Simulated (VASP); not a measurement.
MgSe:

```
Mg Se
1.0
     0.00000    2.75600    2.75600
     2.75600    0.00000    2.75600
     2.75600    2.75600    0.00000
Mg Se
1 1
Direct
  0.00000 0.00000 0.00000
  0.50000 0.50000 0.50000
```

Base run:

| Quantity | Value |
| --- | --- |
| Program | VASP 6.6.1 |
| Functional | r2SCAN |
| Potentials or basis | VASP PAW PBE potentials, release 64 (Mg, Se) |
| Cutoff | 660 eV |
| k mesh | 7 × 7 × 7 |
| Occupations | fermi-dirac, width 0.1 eV |
| Spin | no spin polarisation |

Its results: band gap on the k mesh 2.61 eV (least direct gap 3.26 eV); pressure -1.7 GPa.

**Question.** The run is repeated on the same cell with these changes: functional from r2SCAN to PBE; cutoff from 660 eV to 600 eV; k mesh from 7 × 7 × 7 to 5 × 5 × 5. What comes out?

**Answer.** Band gap on the k mesh 2.14 eV (least direct gap 2.37 eV); pressure -0.1 GPa.

Several settings changed at once.

Caveats: an odd mesh through Γ misses points on the zone boundary, where band edges can lie; the PAW data sets were made with another functional, which shifts forces and pressure a little (at least some runs).

Wall time of the runs with 2 atoms in the input: PBE single point, 7.7 s; r2SCAN single point, 68 s. They ran on one MPI rank of Intel Xeon Platinum 8259CL (Skylake/Cascade Lake). Launch command: `mpirun -np 1 vasp_std > vasp.out`. Each time covers all that its run computed. The hosts were shared with other jobs.
